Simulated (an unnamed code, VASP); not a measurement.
**MgO2: VASP beside the unnamed code**

Contents of POSCAR:

```
MgO2
1.0
    1.6028500343      0.9254058988      3.4870273903
   -1.6028500343      0.9254058988      3.4870273903
    0.0000000000     -1.8508117976      3.4870273903
Mg O
1 2
Direct
    0.0000000000      0.0000000000      0.0000000000
    0.4288490066      0.4288490066      0.4288490066
    0.5711509934      0.5711509934      0.5711509934
```

INCAR.step1

```
SYSTEM = MgO2
  ALGO = Normal
  EDIFF = 1E-4
  ENCUT = 520
  GGA = PE
  ISMEAR = 0
  LASPH = .TRUE.
  LCHARG = .FALSE.
  LREAL = .FALSE.
  LWAVE = .TRUE.
  NBANDS = 14
  NELM = 100
  PREC = Accurate
  SIGMA = 0.02
```

INCAR.step2

```
SYSTEM = MgO2
  ALGO = Normal
  EDIFF = 1E-7
  ENCUT = 520
  ISIF = 2
  ISMEAR = 0
  ISTART = 1
  LASPH = .TRUE.
  LCHARG = .FALSE.
  LMIXTAU = .TRUE.
  LREAL = .FALSE.
  LWAVE = .FALSE.
  METAGGA = R2SCAN
  NBANDS = 14
  NELM = 100
  PREC = Accurate
  SIGMA = 0.02
```

Contents of KPOINTS:

```
k-points
0
G
  12 12 12
  0 0 0
```

Input for the unnamed code:

```yaml
crystal:
  lattice:
    - [1.6028500343, 0.9254058988, 3.4870273903]
    - [-1.6028500343, 0.9254058988, 3.4870273903]
    - [0.0, -1.8508117976, 3.4870273903]
  atoms:
    - { symbol: Mg, position: [0.0, 0.0, 0.0] }
    - { symbol: O, position: [0.4288490066, 0.4288490066, 0.4288490066] }
    - { symbol: O, position: [0.5711509934, 0.5711509934, 0.5711509934] }
basis:
  ecutwfc: 500
kpoints:
  mp_grid: { grid: [12, 12, 12] }
  band_path:
    path:
      - [[0.0, 0.0, 0.0], [0.5, 0.5, 0.5], [0.78638042, 0.21361958, 0.5]]
      - [[0.5, -0.21361958, 0.21361958], [0.5, 0.0, 0.0], [0.0, 0.0, 0.0], [0.35680979, -0.35680979, 0.0]]
      - [[0.64319021, 0.0, 0.35680979], [0.5, 0.0, 0.5], [0.0, 0.0, 0.0]]
    npoints: 14
hamiltonian:
  xc: r2scan
scf:
  occupations: { method: gaussian, width: 0.02 }
  n_extra_bands: 7
output:
  forces: true
  stress: true
  eigenvalues: true
  populations: true
  dos: { projected: true, de: 0.02, nscf_kmesh: { grid: [18, 18, 18] } }
  bader: true
  write_density: true
  write_potential: true
  elf: true
  volumetric_format: npy
```

Alike in both runs: task single point; functional r2SCAN; k mesh 12 × 12 × 12; occupations gaussian, width 0.02 eV; no spin polarisation.

```csv
,VASP,unnamed code
version,VASP 6.6.1,unnamed code
potentials or method,"VASP PAW PBE potentials, release 64 (Mg, O), cutoff 520 eV","scalar-relativistic, plane waves, PAW"
valence electrons in the cell,14,22
```

|  | VASP | unnamed code | unnamed code less VASP |
| --- | --- | --- | --- |
| gap on the k mesh at the Fermi level (eV) | 2.97 | 3.00 | +0.031 |
| least direct gap on the mesh (eV) | 2.97 | 3.00 | +0.031 |
| pressure (GPa) | -5.2 | -4.8 | +0.34 |
| traceless stress, the component that is largest in VASP (GPa) | 0.96 | -0.53 | -1.492 |
| rms of the force components (eV/Å) | 0.059 | 0.069 | +0.0093 |

VASP's potentials were made for PBE, not for r2SCAN. Atom by atom the forces differ by 0.128 eV/Å (rms over components). VASP's potentials hold 14 valence electrons a cell and the unnamed code's 22, so a difference there can come from the potentials and not from the codes.

Run times:

|  | VASP | unnamed code |
| --- | --- | --- |
| wall time | not given | 35 s |
| run on | 1 core | 1 thread |
| processor | Intel Xeon Platinum 8259CL (Skylake/Cascade Lake) | Intel Xeon 6975P-C (Granite Rapids) |
| launch command | `mpirun -np 1 vasp_std > vasp.out` | `dft run input.yaml --threads 1 --pin off --max-ram 2560MiB --backend cpu --events-out ev --progress --plain --runs-dir out` |

Each run was timed once on a host shared with other jobs, which can slow it. A time includes anything else that the run computed. The unnamed code was a development build. These times show the scale of the cost.
